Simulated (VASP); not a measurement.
# Hg (Pm-3n) in VASP: further runs

Hg is run at these levels: PBE; tasks: single point.

All numbers are computed with VASP 6.6.1; they aren't measurements. Logs are shortened: lines on timing, memory, paths and dates and some standing lists are left out, and cuts for length are marked.

### 1 The cell of the first run

Symmetry: Pm-3n, No. 223, cubic system. Conventional cell: a = 6.309 Å, b = 6.309 Å, c = 6.309 Å, α = 90.00°, β = 90.00°, γ = 90.00°. Within 4.6 Å of Hg (site symmetry m-3) lie 12 Hg at 3.53 Å. Within 4.2 Å of Hg (site symmetry -4m2) lie 14 Hg at 3.15 to 3.86 Å.

### 2 Single point, PBE

INCAR reads:

```
PREC = Accurate
ENCUT = 520
EDIFF = 1E-6
ISMEAR = 0
SIGMA = 0.02
LREAL = F
LASPH = T
NELM = 100
ALGO = Normal
ISIF = 2
LWAVE = F
LCHARG = F
GGA = PE
NBANDS = 58
```

KPOINTS reads:

```
regular mesh
0
Gamma
  4 4 4
```

POSCAR reads:

```
Hg
1.0
    6.3089894525      0.0000000000      0.0000000000
    0.0000000000      6.3089894525      0.0000000000
    0.0000000000      0.0000000000      6.3089894525
Hg
8
Direct
    0.5000000000      0.5000000000      0.5000000000
    0.0000000000      0.0000000000      0.0000000000
    0.2500000000      0.0000000000      0.5000000000
    0.5000000000      0.2500000000      0.0000000000
    0.5000000000      0.7500000000      0.0000000000
    0.7500000000      0.0000000000      0.5000000000
    0.0000000000      0.5000000000      0.7500000000
    0.0000000000      0.5000000000      0.2500000000
```

Potentials or basis: VASP PAW PBE potentials, release 64 (Hg).

The run is started by

```sh
$ cat potpaw_PBE.64/Hg/POTCAR > POTCAR
$ mpirun -np 1 vasp_std > vasp.out
```

OUTCAR:

```text
PREC = Accurate
   ENCUT = 520
   EDIFF = 1E-6
   ISMEAR = 0
   LREAL = F
   LASPH = T
   NELM = 100
   ISIF = 2
   GGA = PE

 ion  position               nearest neighbor table
   1  0.500  0.500  0.500-   3 3.53   4 3.53   5 3.53   6 3.53   7 3.53   8 3.53   4 3.53   5 3.53
                             3 3.53   6 3.53   7 3.53   8 3.53
   2  0.000  0.000  0.000-   3 3.53   4 3.53   5 3.53   6 3.53   7 3.53   8 3.53   3 3.53   6 3.53
                             7 3.53   8 3.53   4 3.53   5 3.53
   3  0.250  0.000  0.500-   6 3.15   6 3.15   1 3.53   2 3.53   1 3.53   2 3.53   8 3.86   5 3.86
                             4 3.86   5 3.86   4 3.86   7 3.86   8 3.86   7 3.86
   4  0.500  0.250  0.000-   5 3.15   5 3.15   1 3.53   1 3.53   2 3.53   2 3.53   8 3.86   3 3.86
                             3 3.86   6 3.86   6 3.86   7 3.86   7 3.86   8 3.86
   5  0.500  0.750  0.000-   4 3.15   4 3.15   1 3.53   1 3.53   2 3.53   2 3.53   8 3.86   3 3.86
                             3 3.86   6 3.86   6 3.86   7 3.86   7 3.86   8 3.86
   6  0.750  0.000  0.500-   3 3.15   3 3.15   1 3.53   2 3.53   1 3.53   2 3.53   8 3.86   4 3.86
                             4 3.86   5 3.86   5 3.86   7 3.86   8 3.86   7 3.86
   7  0.000  0.500  0.750-   8 3.15   8 3.15   1 3.53   2 3.53   2 3.53   1 3.53   3 3.86   4 3.86
                             5 3.86   3 3.86   6 3.86   6 3.86   4 3.86   5 3.86
   8  0.000  0.500  0.250-   7 3.15   7 3.15   1 3.53   2 3.53   2 3.53   1 3.53   3 3.86   4 3.86
                             5 3.86   3 3.86   6 3.86   6 3.86   4 3.86   5 3.86

  LATTYP: Found a simple cubic cell.
 ALAT       =     6.3089894525

  Lattice vectors:

 A1 = (   6.3089894525,   0.0000000000,   0.0000000000)
 A2 = (   0.0000000000,   6.3089894525,   0.0000000000)
 A3 = (   0.0000000000,   0.0000000000,   6.3089894525)

Analysis of symmetry for initial positions (statically):
=====================================================================
 Subroutine PRICEL returns:
 Original cell was already a primitive cell.

 Routine SETGRP: Setting up the symmetry group for a
 simple cubic supercell.

 Subroutine GETGRP returns: Found 48 space group operations
 (whereof 24 operations were pure point group operations)
 out of a pool of 48 trial point group operations.

The static configuration has the point symmetry T_h .
 The point group associated with its full space group is O_h .

Analysis of symmetry for dynamics (positions and initial velocities):
=====================================================================
 Subroutine PRICEL returns:
 Original cell was already a primitive cell.

 Routine SETGRP: Setting up the symmetry group for a
 simple cubic supercell.

 Subroutine GETGRP returns: Found 48 space group operations
 (whereof 24 operations were pure point group operations)
 out of a pool of 48 trial point group operations.

The dynamic configuration has the point symmetry T_h .
 The point group associated with its full space group is O_h .

 Subroutine INISYM returns: Found 48 space group operations
 (whereof 24 operations are pure point group operations),
 and found     1 'primitive' translations

----------------------------------------------------------------------------------------

                                     Primitive cell

  volume of cell :     251.1189

  direct lattice vectors                    reciprocal lattice vectors
     6.308989452  0.000000000  0.000000000     0.158503990  0.000000000  0.000000000
     0.000000000  6.308989452  0.000000000     0.000000000  0.158503990  0.000000000
     0.000000000  0.000000000  6.308989452     0.000000000  0.000000000  0.158503990

  length of vectors
     6.308989452  6.308989452  6.308989452     0.158503990  0.158503990  0.158503990

  position of ions in fractional coordinates (direct lattice)
     0.500000000  0.500000000  0.500000000
     0.000000000  0.000000000  0.000000000
     0.250000000  0.000000000  0.500000000
     0.500000000  0.250000000  0.000000000
     0.500000000  0.750000000  0.000000000
     0.750000000  0.000000000  0.500000000
     0.000000000  0.500000000  0.750000000
     0.000000000  0.500000000  0.250000000

  ion indices of the primitive-cell ions
   primitive index   ion index
                 1           1
                 2           2
                 3           3
                 4           4
                 5           5
                 6           6
                 7           7
                 8           8

----------------------------------------------------------------------------------------

 KPOINTS: regular mesh

Automatic generation of k-mesh.
 Grid dimensions read from file:
 generate k-points for:    4    4    4

 Generating k-lattice:

  Cartesian coordinates                     Fractional coordinates (reciprocal lattice)
     0.039625997  0.000000000  0.000000000     0.250000000  0.000000000  0.000000000
     0.000000000  0.039625997  0.000000000     0.000000000  0.250000000  0.000000000
     0.000000000  0.000000000  0.039625997     0.000000000  0.000000000  0.250000000

  Length of vectors
     0.039625997  0.039625997  0.039625997

  Shift w.r.t. Gamma in fractional coordinates (k-lattice)
     0.000000000  0.000000000  0.000000000

 Subroutine IBZKPT returns following result:
 ===========================================

 Found     10 irreducible k-points:

 Following reciprocal coordinates:
            Coordinates               Weight
  0.000000  0.000000  0.000000      1.000000
  0.250000  0.000000  0.000000      6.000000
  0.500000  0.000000  0.000000      3.000000
  0.250000  0.250000  0.000000     12.000000
  0.500000  0.250000  0.000000     12.000000
  0.500000  0.500000  0.000000      3.000000
  0.250000  0.250000  0.250000      8.000000
  0.500000  0.250000  0.250000     12.000000
  0.500000  0.500000  0.250000      6.000000
  0.500000  0.500000  0.500000      1.000000
   k-points           NKPTS =     10   k-points in BZ     NKDIM =     10   number of bands    NBANDS=     58
   number of dos      NEDOS =    301   number of ions     NIONS =      8
   total plane-waves  NPLWV = 110592
   dimension x,y,z NGX =    48 NGY =   48 NGZ =   48
   dimension x,y,z NGXF=    96 NGYF=   96 NGZF=   96
   ions per type =               8
   NGX,Y,Z   is equivalent  to a cutoff of  12.65, 12.65, 12.65 a.u.
   NGXF,Y,Z  is equivalent  to a cutoff of  25.30, 25.30, 25.30 a.u.
 SYSTEM =  unknown system
   PREC   = accura    normal or accurate (medium, high low for compatibility)
   ISTART =      0    job   : 0-new  1-cont  2-samecut
   ICHARG =      2    charge: 1-file 2-atom 10-const
   ISPIN  =      1    spin polarized calculation?
   LNONCOLLINEAR =      F non collinear calculations
   LSORBIT =      F    spin-orbit coupling
   LASPH  =      T    aspherical Exc in radial PAW
   ENCUT  =  520.0 eV  38.22 Ry    6.18 a.u.  11.73 11.73 11.73*2*pi/ulx,y,z
   NELM   =    100;   NELMIN=  2; NELMDL= -5     # of ELM steps
   EDIFF  = 0.1E-05   stopping-criterion for ELM
   LREAL  =      F    real-space projection
   EDIFFG = 0.1E-04   stopping-criterion for IOM
   NSW    =      0    number of steps for IOM
   IBRION =     -1    ionic relax: 0-MD 1-quasi-New 2-CG
   NFREE  =      0    steps in history (QN), initial steepest desc. (CG)
   ISIF   =      2    stress and relaxation
   ISYM   =      2    0-nonsym 1-usesym 2-fastsym
   POTIM  = 0.5000    time-step for ionic-motion
   TEBEG  =    0.0;   TEEND  =   0.0 temperature during run
   PSTRESS=    0.0 pullay stress
   NELECT =      96.0000    total number of electrons
   NUPDOWN=      -1.0000    fix difference up-down
   EMIN   =  10.00;   EMAX   =-10.00  energy-range for DOS
   EFERMI =   0.00;   METHOD = LEGACY
   ISMEAR =     0;   SIGMA  =   0.02  broadening in eV -4-tet -1-fermi 0-gaus
   EFERMI_NEDOS =   21; number of points for ismear=-14 and -15
   IALGO  =     38    algorithm
   IMIX   =      4    mixing-type and parameters
     AMIX     =   0.40;   BMIX     =  1.00
     AMIX_MAG =   1.60;   BMIX_MAG =  1.00
  volume/ion in A,a.u.               =      31.39       211.83
  Fermi-wavevector in a.u.,A,eV,Ry     =   1.188152  2.245282 19.207424  1.411706
  Thomas-Fermi vector in A             =   2.324288
   LORBIT       =      0    0 simple, 1 ext, 2 COOP (PROOUT), +10 PAW based schemes
   GGA     = PE    functional components
   LHFCALC =     F    Hartree Fock is set to
   AEXX    =    0.0000 exact exchange contribution
   IVDW    =     0    specifies the selected vdW correction
   LEPSILON=     F    determine dielectric tensor
   LRPA    =     F    only Hartree local field effects (RPA)
 non-spin polarized calculation
 Gauss-broadening in eV      SIGMA  =   0.02
  energy-cutoff  :      520.00
  volume of cell :      251.12
 maximum number of plane-waves:      6816
 NGX is ok and might be reduce to    48

 number of electron      96.0000015 magnetization

 Free energy of the ion-electron system (eV)
  ---------------------------------------------------
  ext. energy  EPLUGINS =         0.00000000
  ---------------------------------------------------
  free energy    TOTEN  =        -1.45455024 eV

  energy without entropy =       -1.45455024  energy(sigma->0) =       -1.45455024

 E-fermi :   0.4877     XC(G=0):  -9.3204

 val. band max:        0.3864395114   @ k =   0.0000   0.0000   0.0000
 cond. band min:       0.9321409243   @ k =   0.5000   0.0000   0.0000
 fundamental gap:      0.5457014128
 Fermi energy:         0.4877072700

 k-point     1 :       0.0000    0.0000    0.0000
  band No.  band energies     occupation
      1      -6.3617      2.00000
      2      -6.1741      2.00000
      3      -6.1741      2.00000
      4      -5.8331      2.00000
      5      -5.7559      2.00000
      6      -5.7559      2.00000
[... 50 lines left out ...]
     57       4.9073      0.00000
     58       4.9073      0.00000

 k-point     2 :       0.2500    0.0000    0.0000
  band No.  band energies     occupation
      1      -6.2213      2.00000
      2      -6.1697      2.00000
      3      -5.9936      2.00000
      4      -5.8588      2.00000
      5      -5.7415      2.00000
      6      -5.7176      2.00000
[... 483 lines left out ...]
      2      -5.6668      2.00000
      3      -5.6668      2.00000
      4      -5.6668      2.00000
      5      -5.6668      2.00000
      6      -5.6668      2.00000
[... 50 lines left out ...]
     57       7.2250      0.00000
     58       7.2250      0.00000

------------------------ aborting loop because EDIFF is reached ----------------------------------------

  FORCE on cell =-STRESS in cart. coord.  units (eV):
  Direction    XX          YY          ZZ          XY          YZ          ZX
  --------------------------------------------------------------------------------------
  -------------------------------------------------------------------------------------
  Total        0.0964701      0.0964701      0.0964701      0.0000000      0.0000000      0.0000000
  in kB        0.6154939      0.6154939      0.6154939      0.0000000      0.0000000      0.0000000
  external PRESSURE =       0.6154939 kB  Pullay stress =       0.0000000 kB

 VOLUME and BASIS-vectors are now :
 -----------------------------------------------------------------------------
  energy-cutoff  :      520.00
  volume of cell :      251.12
      direct lattice vectors                 reciprocal lattice vectors
     6.308989452  0.000000000  0.000000000     0.158503990  0.000000000  0.000000000
     0.000000000  6.308989452  0.000000000     0.000000000  0.158503990  0.000000000
     0.000000000  0.000000000  6.308989452     0.000000000  0.000000000  0.158503990

 POSITION                                       TOTAL-FORCE (eV/Angst)
 -----------------------------------------------------------------------------------
      3.15449      3.15449      3.15449        -0.000000      0.000000     -0.000000
      0.00000      0.00000      0.00000        -0.000000      0.000000     -0.000000
      1.57725      0.00000      3.15449        -0.000000      0.000000      0.000000
      3.15449      1.57725      0.00000         0.000000      0.000000      0.000000
      3.15449      4.73174      0.00000         0.000000      0.000000     -0.000000
      4.73174      0.00000      3.15449         0.000000     -0.000000     -0.000000
      0.00000      3.15449      4.73174        -0.000000      0.000000     -0.000000
      0.00000      3.15449      1.57725        -0.000000      0.000000     -0.000000
 -----------------------------------------------------------------------------------
    total drift:                                0.000000     -0.000000      0.000000

  FREE ENERGIE OF THE ION-ELECTRON SYSTEM (eV)
  ---------------------------------------------------
  free  energy   TOTEN  =        -1.4545502382 eV

  energy  without entropy=       -1.4545502382  energy(sigma->0) =       -1.45455024
```

Run time: 56 s. Hardware: 1 thread of AMD EPYC 9R45 (Zen 5), shared host; peak memory 0.33 GiB.

What came out:

```
Free energy            : -1.4546 eV
Pressure               : 0.1 GPa
Band gap on the k mesh : 0.55 eV (least direct gap 0.89 eV)
```

Caveat: spin-orbit coupling is left out, which moves the levels of the heavy elements.

(Part 1 of 2 ends here.)
